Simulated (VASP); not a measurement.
Ru: elastic constants with PBEsol

The system is Ru.

```
CELL_PARAMETERS angstrom
2.70580 0.00000 0.00000
-1.35290 2.34329 0.00000
0.00000 0.00000 4.28190
ATOMIC_POSITIONS crystal
Ru 0.66667 0.33333 0.75000
Ru 0.33333 0.66667 0.25000
```

```
Program                   : VASP 6.6.1
Task                      : elastic constants
Functional                : PBEsol
Potentials or basis       : VASP PAW PBE potentials, release 64 (Ru_pv)
Cutoff                    : 600 eV
k mesh                    : 8 × 8 × 5
Occupations               : fermi-dirac, width 0.05 eV
Spin                      : no spin polarisation
Dipole correction         : no
Ions in elastic constants : relaxed
Further INCAR settings    : ALGO = Fast; EDIFF = 1e-08; NBANDS = 21; IBRION = 6; POTIM = 0.015; NSW = 1; ISIF = 3
```

```json
{"Voigt bulk modulus": "318 GPa", "Highest phonon frequency at Γ": "266 cm⁻¹"}
```

Phonon frequencies in cm⁻¹ (negative: imaginary):
```tsv
q point	frequencies
(0.000, 0.000, 0.000)	0 0 0 211 211 266
```

Elastic tensor in Voigt notation (GPa, in the Cartesian axes of the cell as first typed):
```
588 183 164   0   0   0
183 588 164   0   0   0
164 164 665   0   0   0
  0   0   0 203   0   0
  0   0   0   0 203   0
  0   0   0   0   0 202
```

Clamped-ion elastic tensor (GPa):
```
594 178 164   0   0   0
178 594 164   0   0   0
164 164 665   0   0   0
  0   0   0 203   0   0
  0   0   0   0 203   0
  0   0   0   0   0 208
```

It took 12 min on 1 thread of Intel Xeon 8259CL (shared host), peak memory 0.25 GiB.

On the elastic constants: the pressures along x, y and z are −6.5, −6.5 and −7.6 GPa, from the first "in kB" line of OUTCAR. By the convention of its IBRION = 6 tables, VASP leaves the pressure out of the nine constants of the upper-left block (C11, C12, …, C33). The slopes of stress against strain, which give the moduli and decide stability, include it. So each of those nine had the mean of the pressures along its two axes added, and the others, such as C44, are unchanged. For a stress that isn't hydrostatic this is approximate, and the constants may still be off by about 1.1 GPa. That makes C11 588 GPa in place of 595, and the Voigt bulk modulus 318 GPa in place of 325.

Caveat: the cell is under stress, which shifts elastic constants; the PAW data sets were made with another functional, which shifts forces and pressure a little.
